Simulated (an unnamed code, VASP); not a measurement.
**One calculation of K3TaO3, two programs**

```
CELL_PARAMETERS angstrom
3.89188 0.00042 0.02747
0.00024 3.89129 -0.01090
0.09445 -0.03789 13.40557
ATOMIC_POSITIONS crystal
K 0.99692 0.99953 0.53911
K 0.49196 0.50306 0.22135
K 0.50962 0.49680 0.83587
Ta 0.00119 0.99984 0.02210
O 0.99465 0.00228 0.15723
O 0.00280 0.49921 0.98713
O 0.50285 0.99927 0.98721
```

Change from the starting cell: cell x1, atoms moved at random (sigma 0.15 Å) and cell strained at random (1.5 %), then relaxed without symmetry.

Alike in both runs: functional PBE; k mesh 6 × 6 × 2; occupations gaussian, width 0.2 eV; no spin polarisation.

The unnamed code relaxed the structure, and its values are those at the end. VASP's run is a single point on that final structure, the one shown.

```csv
,VASP,unnamed code
version,VASP 6.6.1,unnamed code
potentials or method,"VASP PAW PBE potentials, release 64 (K_sv, Ta_sv_GW, O)","scalar-relativistic, plane waves, PAW"
plane-wave cutoff (eV),700,420
valence electrons in the cell,58,58
```

The unnamed code gave:

- gap on the k mesh at the Fermi level (eV): none
- pressure (GPa): 0.0
- rms of the force components (eV/Å): 0.002

Question: Which values does VASP return?

Answer: gap on the k mesh at the Fermi level (eV): none; pressure (GPa): 0.1; rms of the force components (eV/Å): 0.050.

A gap of «none» marks a metal or a gap that the smearing closes.

Spin-orbit coupling is off throughout.

Run times:

|  | unnamed code | VASP |
| --- | --- | --- |
| wall time | 239 s | not given |
| run on | 1 thread | 1 core |
| processor | AMD EPYC 7R43 (Zen 3) | Intel Xeon Platinum 8259CL (Skylake/Cascade Lake) |
| launch command | `dft run input.yaml --threads 1 --pin off --max-ram 2560MiB --backend cpu --events-out ev --progress --plain --runs-dir out` | `mpirun -np 1 vasp_std > vasp.out` |

Each run was timed once on a host shared with other jobs, which can slow it. The unnamed code's time covers its whole relaxation, of 8 steps. The unnamed code was a development build.
